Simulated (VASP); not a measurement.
A run of VASP 6.6.1:

File INCAR:

```
ALGO = Normal
EDIFF = 1E-6
ENCUT = 600
GGA = PS
GGA_COMPAT = F
ISIF = 2
ISMEAR = 0
LASPH = T
LCHARG = F
LREAL = F
LWAVE = F
NBANDS = 28
NELM = 120
PREC = Accurate
SIGMA = 0.01
```

The input KPOINTS:

```
k-points
0
Gamma
  4 2 3
```

Contents of POSCAR:

```
SnO
1.0
    3.3550050000      0.0000000000      0.0000000000
    0.0000000000      5.6741040000      0.0000000000
    0.0000000000      0.0000000000      4.2219700000
Sn O
2 2
Direct
    0.0028555987      0.2346899078      0.5144365354
    0.4975397951      0.7658902440      0.0114014328
    0.0002320644      0.8858065718      0.7298215822
    0.4968342070      0.1098887992      0.2472314394
```

Potentials or basis: VASP PAW PBE potentials, release 64 (Sn_d, O).

The run is started by

```console
$ cat potpaw_PBE.64/Sn_d/POTCAR potpaw_PBE.64/O/POTCAR > POTCAR
$ mpirun -np 1 vasp_std > vasp.out
```

Hardware: 1 thread of Intel(R) Xeon(R) Processor (Emerald Rapids), on a shared host.

Q: Estimate the wall time of this run.

A: Run time: 45 s on 1 thread of Intel(R) Xeon(R) Processor (Emerald Rapids), with other jobs on the host, peak memory 0.21 GiB. Counts: scf iterations 15, k points 14.
